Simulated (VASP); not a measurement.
A run of VASP 6.6.1:

The input INCAR:

```
SYSTEM = GaSi2As
ALGO = Normal ; EDIFF = 1E-6
ENCUT = 400 ; GGA = PE
GGA_COMPAT = .FALSE. ; ISIF = 2
ISMEAR = 0 ; LASPH = .TRUE.
LCHARG = .FALSE. ; LREAL = .FALSE.
LWAVE = .FALSE. ; NBANDS = 36
NELM = 120 ; PREC = Accurate
SIGMA = 0.03
```

KPOINTS

```
k-points
0
G
  6 6 4
  0 0 0
```

File POSCAR:

```
GaSi2As
1.0
    4.0629736022      0.0000000000      0.0000000000
    0.0000000000      5.7459123563      0.0000000000
    0.0000000000      0.0000000000      7.8580010979
Si Ga As
4 2 2
Direct
    0.0000000000     -0.0008102078      0.0043416240
    0.5000000000      0.2341837031      0.0031867705
    0.5000000000      0.4991897922      0.2372545055
    0.0000000000      0.7341837031      0.2384093590
    0.0000000000      0.0026199766      0.4815344604
    0.5000000000      0.5026199766      0.7600616691
    0.5000000000      0.2640065281      0.4918735369
    0.0000000000      0.7640065281      0.7497225926
```

Potentials or basis: VASP PAW PBE potentials, release 64 (Si, Ga_d, As).

The run is started by

```console
$ cat potpaw_PBE.64/Si/POTCAR potpaw_PBE.64/Ga_d/POTCAR potpaw_PBE.64/As/POTCAR > POTCAR
$ mpirun -np 1 vasp_std > vasp.out
```

Hardware: 1 thread of Intel Xeon 8481C, with other jobs on the host.

How long does it take, and how much memory?

Run time: 5.3 min on 1 thread of Intel Xeon 8481C, with other jobs on the host, peak memory 0.35 GiB. Counts: scf iterations 14, k points 48.
